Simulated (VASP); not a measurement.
HfBr2: single point with r2SCAN

The system is HfBr2.

```xyz
3
Lattice="0.0000 3.4451 3.4451 3.4451 0.0000 3.4451 3.4451 3.4451 0.0000" Properties=species:S:1:pos:R:3 pbc="T T T"
Hf    0.0000    0.0000    0.0000
Br    1.7225    1.7225    1.7225
Br    5.1676    5.1676    5.1676
```

* Program: VASP 6.6.1
* Task: single point
* Functional: r2SCAN
* Potentials or basis: VASP PAW PBE potentials, release 64 (Hf_pv, Br)
* Cutoff: 550 eV
* k mesh: 9 × 9 × 9
* Occupations: gaussian, width 0.0681 eV
* Spin: no spin polarisation
* Dipole correction: no
* Further INCAR settings: ALGO = Normal; EDIFF = 1e-06; NBANDS = 19

```
Pressure               : -6.5 GPa
Band gap on the k mesh : zero (bands 12 and 13 overlap by 0.43 eV)
```

Levels at points of the mesh, in eV from the Fermi level:
```
           k point  band 10  band 11  band 12  band 13  band 14  band 15
(0.00, 0.00, 0.00)    -4.50    -4.50    -0.41    -0.41    -0.05     2.98
```

It took 5.1 min on 1 thread of Intel Xeon 8481C, on a shared host, peak memory 0.29 GiB.

Caveat: the cell stands under tension; the PAW data sets were made with another functional, which shifts forces and pressure a little; spin-orbit coupling is left out, which moves the levels of the heavy elements.
